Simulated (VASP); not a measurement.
Set up this calculation in VASP 6.6.1, as the native input.

```yaml
Task: single point
Functional: LDA
Potentials_or_basis: VASP PAW LDA potentials, release 64 (Ce, H)
Cutoff: 520 eV
k_mesh: 9 × 9 × 9
Occupations: gaussian, width 0.1 eV
Spin: collinear spin, ferromagnetic start
Starting_moments: "[1.3, 0.0, 0.0] μB"
Dipole_correction: no
Further_INCAR_settings: ALGO = Normal; EDIFF = 1e-06; NBANDS = 18
```

The structure of CeH2 lies in POSCAR:

```
CeH2
1.0
    0.0000000000      2.8317805337      2.8317805337
    2.8317805337      0.0000000000      2.8317805337
    2.8317805337      2.8317805337      0.0000000000
Ce H
1 2
Direct
    0.0000000000      0.0000000000      0.0000000000
    0.2500000000      0.2500000000      0.2500000000
    0.7500000000      0.7500000000      0.7500000000
```

One way to write it, as run:

INCAR

```
SYSTEM = CeH2
PREC     = Accurate       ! precision mode
ENCUT    = 520            ! plane-wave cutoff, eV
EDIFF    = 1E-6           ! SCF threshold, eV
ISMEAR   = 0              ! smearing method
SIGMA    = 0.1            ! smearing width, eV
LREAL    = .False.        ! projectors in reciprocal space
LASPH    = .True.         ! aspherical terms in the spheres
NELM     = 150            ! most SCF steps
ALGO     = Normal         ! electronic algorithm
ISIF     = 2              ! what is computed and relaxed
LWAVE    = .False.        ! write WAVECAR
LCHARG   = .False.        ! write CHGCAR
ISPIN    = 2              ! spin polarisation
MAGMOM   = 1.3 0 0        ! initial moments
LORBIT   = 11             ! projections on sites
LMAXMIX  = 6              ! l up to which the mixer works
GGA      = CA             ! functional
NBANDS   = 18             ! bands
```

KPOINTS

```
Automatic mesh
0
Gamma
  9 9 9
  0 0 0
```

Potentials or basis: VASP PAW LDA potentials, release 64 (Ce, H).

Command:

```sh
$ cat potpaw_LDA.64/Ce/POTCAR potpaw_LDA.64/H/POTCAR > POTCAR
$ mpirun -np 1 vasp_std > vasp.out
```

Results of the run:

The pressure is -8.9 GPa and the net moment is 0.98 μB per cell. The site moments are Ce +0.87; H -0.00 μB and the valence electrons inside the program's atomic spheres are Ce 9.52; H 0.52.

Caveat: the magnetic or orbital state may not be the lowest; the cell stands under tension.

Run time: 76 s on 1 thread of Intel Xeon 8481C, with other jobs on the host, peak memory 0.2 GiB.
